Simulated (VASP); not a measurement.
A run of VASP 6.6.1 is set up as follows.

File INCAR:

```
SYSTEM = SnSe
PREC = Accurate
ENCUT = 520
EDIFF = 1E-6
ISMEAR = 0
SIGMA = 0.02
LREAL = .FALSE.
LASPH = .TRUE.
NELM = 80
ALGO = Normal
ISIF = 2
LWAVE = .FALSE.
LCHARG = .FALSE.
GGA = PE
NBANDS = 50
```

The input KPOINTS:

```
regular mesh
0
G
  4 8 8
  0 0 0
```

Contents of POSCAR:

```
SnSe
1.0
   11.7822232889      0.0000000000      0.0000000000
    0.0000000000      4.2048846491      0.0000000000
    0.0000000000      0.0000000000      4.5695494439
Sn Se
4 4
Direct
    0.1210728870      0.2500000000      0.1169895105
    0.3789271130      0.7500000000      0.6169895105
    0.6210728870      0.2500000000      0.3830104895
    0.8789271130      0.7500000000      0.8830104895
    0.3547759106      0.2500000000      0.0239396678
    0.1452240894      0.7500000000      0.5239396678
    0.8547759106      0.2500000000      0.4760603322
    0.6452240894      0.7500000000      0.9760603322
```

Potentials or basis: VASP PAW PBE potentials, release 64 (Sn_d, Se).

The run is started by

```bash
$ cat potpaw_PBE.64/Sn_d/POTCAR potpaw_PBE.64/Se/POTCAR > POTCAR
$ mpirun -np 1 vasp_std > vasp.out
```

(1) Estimate the pressure.

(2) Predict the largest force.

(3) Estimate the band gap on the k mesh.

## Answers

(1) 0.0 GPa.

(2) 0.017 eV/Å.

(3) 0.70 eV (least direct gap 0.95 eV).

Caveat: semilocal functionals underestimate gaps, and a narrow one can read as zero; spin-orbit coupling is left out, which moves the levels of the heavy elements.

Cost: the PBE single point behind this (8 atoms in its input) took 13 min on one MPI rank of virtual AMD Turin. The host was shared with other jobs.
